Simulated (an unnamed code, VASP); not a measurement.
InSb: VASP beside the unnamed code

```
CELL_PARAMETERS angstrom
3.24558 0.00000 0.00000
0.00000 6.54552 0.00000
0.00000 0.00000 3.09075
ATOMIC_POSITIONS crystal
In 0.00000 0.00000 0.12457
Sb 0.00000 0.50000 0.12543
```

Change from the starting cell: strain +0.050 along x and y, +0.000 along z, atoms carried along.

Alike in both runs: task single point; functional PBE; k mesh 20 × 10 × 20; occupations gaussian, width 0.15 eV; no spin polarisation.

|  | VASP | unnamed code |
| --- | --- | --- |
| version | VASP 6.6.1 | unnamed code |
| potentials or method | VASP PAW PBE potentials, release 64 (In_d, Sb), cutoff 520 eV | scalar-relativistic, plane waves, PAW |
| valence electrons in the cell | 18 | 28 |

|  | VASP | unnamed code | unnamed code less VASP |
| --- | --- | --- | --- |
| gap on the k mesh at the Fermi level (eV) | none | none | - |
| pressure (GPa) | -3.1 | -3.1 | +0.04 |
| traceless stress, the component that is largest in VASP (GPa) | 2.06 | 2.06 | -0.001 |

A gap of «none» marks a metal or a gap that the smearing closes. The functional is the same, so the differences come from potentials, cutoffs and numerics. VASP's potentials hold 18 valence electrons a cell and the unnamed code's 28, so a difference there can come from the potentials and not from the codes.

Spin-orbit coupling is off throughout.

Cost of the runs:

- unnamed code: 63 s of wall time on 2 threads of an Intel Xeon at 2.7 GHz, started by `dft run input.yaml --threads 2 --pin off --max-ram 5120MiB --backend cpu --events-out ev --progress --plain --runs-dir out`.

Each time is that of a single run on a shared host, so it is rough. A time includes anything else that the run computed. The unnamed code was a development build.
